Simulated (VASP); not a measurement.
# CoSi2 (Fm-3m) in VASP: single point with LDA

Aim: the single point of CoSi2 with LDA.

Everything below comes from runs of VASP 6.6.1. Logs are shortened: lines on timing, memory, paths and dates and some standing lists are left out, and cuts for length are marked.

## 1. The cell of the first run

Symmetry: Fm-3m, No. 225, cubic system. Conventional cell: a = 5.313 Å, b = 5.313 Å, c = 5.313 Å, α = 90.00°, β = 90.00°, γ = 90.00°. Within 3.0 Å of Co (site symmetry m-3m) lie 8 Si at 2.30 Å. Within 3.0 Å of Si (site symmetry -43m) lie 4 Co at 2.30 Å and 6 Si at 2.66 Å.

## 2. Single point, LDA

INCAR

```
SYSTEM = CoSi2
  PREC = Accurate
  ENCUT = 600
  EDIFF = 1E-6
  ISMEAR = 0
  SIGMA = 0.1
  LREAL = .False.
  LASPH = .True.
  NELM = 120
  ALGO = Normal
  ISIF = 2
  LWAVE = .False.
  LCHARG = .False.
  NBANDS = 16
  GGA_COMPAT = .False.
```

KPOINTS

```
regular mesh
0
Gamma
  14 14 14
  0 0 0
```

POSCAR

```
CoSi2
1.0
    0.0000000000      2.6564198400      2.6564198400
    2.6564198400      0.0000000000      2.6564198400
    2.6564198400      2.6564198400      0.0000000000
Co Si
1 2
Direct
    0.0000000000      0.0000000000      0.0000000000
    0.7500000000      0.7500000000      0.7500000000
    0.2500000000      0.2500000000      0.2500000000
```

Potentials or basis: VASP PAW LDA potentials, release 64 (Co, Si).

Run with:

```
$ cat potpaw_LDA.64/Co/POTCAR potpaw_LDA.64/Si/POTCAR > POTCAR
$ mpirun -np 1 vasp_std > vasp.out
```

OUTCAR:

```text
SYSTEM = CoSi2
   PREC = Accurate
   ENCUT = 600
   EDIFF = 1E-6
   ISMEAR = 0
   LREAL = .False.
   LASPH = .True.
   NELM = 120
   ISIF = 2

 ion  position               nearest neighbor table
   1  0.000  0.000  0.000-   2 2.30   2 2.30   2 2.30   2 2.30   3 2.30   3 2.30   3 2.30   3 2.30

   2  0.750  0.750  0.750-   1 2.30   1 2.30   1 2.30   1 2.30   3 2.66   3 2.66   3 2.66   3 2.66
                             3 2.66   3 2.66
   3  0.250  0.250  0.250-   1 2.30   1 2.30   1 2.30   1 2.30   2 2.66   2 2.66   2 2.66   2 2.66
                             2 2.66   2 2.66

  LATTYP: Found a face centered cubic cell.
 ALAT       =     5.3128396800

  Lattice vectors:

 A1 = (   0.0000000000,   2.6564198400,   2.6564198400)
 A2 = (   2.6564198400,   0.0000000000,   2.6564198400)
 A3 = (   2.6564198400,   2.6564198400,   0.0000000000)

Analysis of symmetry for initial positions (statically):
=====================================================================
 Subroutine PRICEL returns:
 Original cell was already a primitive cell.

 Routine SETGRP: Setting up the symmetry group for a
 face centered cubic supercell.

 Subroutine GETGRP returns: Found 48 space group operations
 (whereof 48 operations were pure point group operations)
 out of a pool of 48 trial point group operations.

The static configuration has the point symmetry O_h .

Analysis of symmetry for dynamics (positions and initial velocities):
=====================================================================
 Subroutine PRICEL returns:
 Original cell was already a primitive cell.

 Routine SETGRP: Setting up the symmetry group for a
 face centered cubic supercell.

 Subroutine GETGRP returns: Found 48 space group operations
 (whereof 48 operations were pure point group operations)
 out of a pool of 48 trial point group operations.

The dynamic configuration has the point symmetry O_h .

 Subroutine INISYM returns: Found 48 space group operations
 (whereof 48 operations are pure point group operations),
 and found     1 'primitive' translations

----------------------------------------------------------------------------------------

                                     Primitive cell

  volume of cell :      37.4904

  direct lattice vectors                    reciprocal lattice vectors
     0.000000000  2.656419840  2.656419840    -0.188223259  0.188223259  0.188223259
     2.656419840  0.000000000  2.656419840     0.188223259 -0.188223259  0.188223259
     2.656419840  2.656419840  0.000000000     0.188223259  0.188223259 -0.188223259

  length of vectors
     3.756744965  3.756744965  3.756744965     0.326012248  0.326012248  0.326012248

[... 86 lines left out ...]
   IBRION =     -1    ionic relax: 0-MD 1-quasi-New 2-CG
   NFREE  =      0    steps in history (QN), initial steepest desc. (CG)
   ISIF   =      2    stress and relaxation
   ISYM   =      2    0-nonsym 1-usesym 2-fastsym
   POTIM  = 0.5000    time-step for ionic-motion
   TEBEG  =    0.0;   TEEND  =   0.0 temperature during run
   PSTRESS=    0.0 pullay stress
   NELECT =      17.0000    total number of electrons
   NUPDOWN=      -1.0000    fix difference up-down
   EMIN   =  10.00;   EMAX   =-10.00  energy-range for DOS
   EFERMI =   0.00;   METHOD = LEGACY
   ISMEAR =     0;   SIGMA  =   0.10  broadening in eV -4-tet -1-fermi 0-gaus
   EFERMI_NEDOS =   21; number of points for ismear=-14 and -15
   IALGO  =     38    algorithm
   IMIX   =      4    mixing-type and parameters
     AMIX     =   0.40;   BMIX     =  1.00
     AMIX_MAG =   1.60;   BMIX_MAG =  1.00
  volume/ion in A,a.u.               =      12.50        84.33
  Fermi-wavevector in a.u.,A,eV,Ry     =   1.257721  2.376749 21.522552  1.581863
  Thomas-Fermi vector in A             =   2.391366
   LORBIT       =      0    0 simple, 1 ext, 2 COOP (PROOUT), +10 PAW based schemes
   GGA     = CA    functional components
   LHFCALC =     F    Hartree Fock is set to
   AEXX    =    0.0000 exact exchange contribution
   IVDW    =     0    specifies the selected vdW correction
   LEPSILON=     F    determine dielectric tensor
   LRPA    =     F    only Hartree local field effects (RPA)
 non-spin polarized calculation
 Gauss-broadening in eV      SIGMA  =   0.10
  energy-cutoff  :      600.00
  volume of cell :       37.49
 maximum number of plane-waves:      1268
   NGX = 15   NGY = 15   NGZ = 15

 number of electron      17.0000001 magnetization

 Free energy of the ion-electron system (eV)
  ---------------------------------------------------
  ext. energy  EPLUGINS =         0.00000000
  ---------------------------------------------------
  free energy    TOTEN  =       -21.92217696 eV

  energy without entropy =      -21.91703891  energy(sigma->0) =      -21.91960794

 E-fermi :  10.3444     XC(G=0): -12.0198

 val. band max:       10.3438055530   @ k =   0.4286   0.2143   0.0714
 cond. band min:      10.3611513528   @ k =   0.3571   0.0714   0.0000
 fundamental gap:      0.0173457999
 Fermi energy:        10.3444330081

 k-point     1 :       0.0000    0.0000    0.0000
  band No.  band energies     occupation
      1      -2.9331      2.00000
      2       6.1239      2.00000
      3       6.1239      2.00000
      4       6.1239      2.00000
      5       8.3358      2.00000
      6       8.3358      2.00000
[... 433 lines left out ...]
      3       6.2785      2.00000
      4       6.3451      2.00000
      5       7.5055      2.00000
      6       8.5188      2.00000
[... 8 lines left out ...]
     15      18.7653      0.00000
     16      19.0240      0.00000

 [... further k-points ...]

------------------------ aborting loop because EDIFF is reached ----------------------------------------

  FORCE on cell =-STRESS in cart. coord.  units (eV):
  Direction    XX          YY          ZZ          XY          YZ          ZX
  --------------------------------------------------------------------------------------
  -------------------------------------------------------------------------------------
  Total       -0.9615138     -0.9615138     -0.9615138     -0.0000000     -0.0000000      0.0000000
  in kB      -41.0909296    -41.0909296    -41.0909296     -0.0000000     -0.0000000      0.0000000
  external PRESSURE =     -41.0909296 kB  Pullay stress =       0.0000000 kB

 VOLUME and BASIS-vectors are now :
 -----------------------------------------------------------------------------
  energy-cutoff  :      600.00
  volume of cell :       37.49
      direct lattice vectors                 reciprocal lattice vectors
     0.000000000  2.656419840  2.656419840    -0.188223259  0.188223259  0.188223259
     2.656419840  0.000000000  2.656419840     0.188223259 -0.188223259  0.188223259
     2.656419840  2.656419840  0.000000000     0.188223259  0.188223259 -0.188223259

 POSITION                                       TOTAL-FORCE (eV/Angst)
 -----------------------------------------------------------------------------------
      0.00000      0.00000      0.00000        -0.000000      0.000000      0.000000
      3.98463      3.98463      3.98463         0.000000      0.000000      0.000000
      1.32821      1.32821      1.32821        -0.000000     -0.000000     -0.000000
 -----------------------------------------------------------------------------------
    total drift:                                0.000000     -0.000000     -0.000000

  FREE ENERGIE OF THE ION-ELECTRON SYSTEM (eV)
  ---------------------------------------------------
  free  energy   TOTEN  =       -21.9221769606 eV

  energy  without entropy=      -21.9170389109  energy(sigma->0) =      -21.91960794
```

Wall time 70 s (1 thread of Intel Xeon 8481C, shared host); peak memory 0.2 GiB.

What came out:

```
Free energy            : -21.9222 eV
Pressure               : -4.1 GPa
Band gap on the k mesh : zero (an odd number of electrons rules out a gap without spin polarisation)
```

Caveat: the cell stands under tension; an odd number of electrons without spin polarisation forces a metal; a magnetic or distorted state may lie lower. Spin polarisation is off, so any magnetic state and its effect on volume and gap are missing.
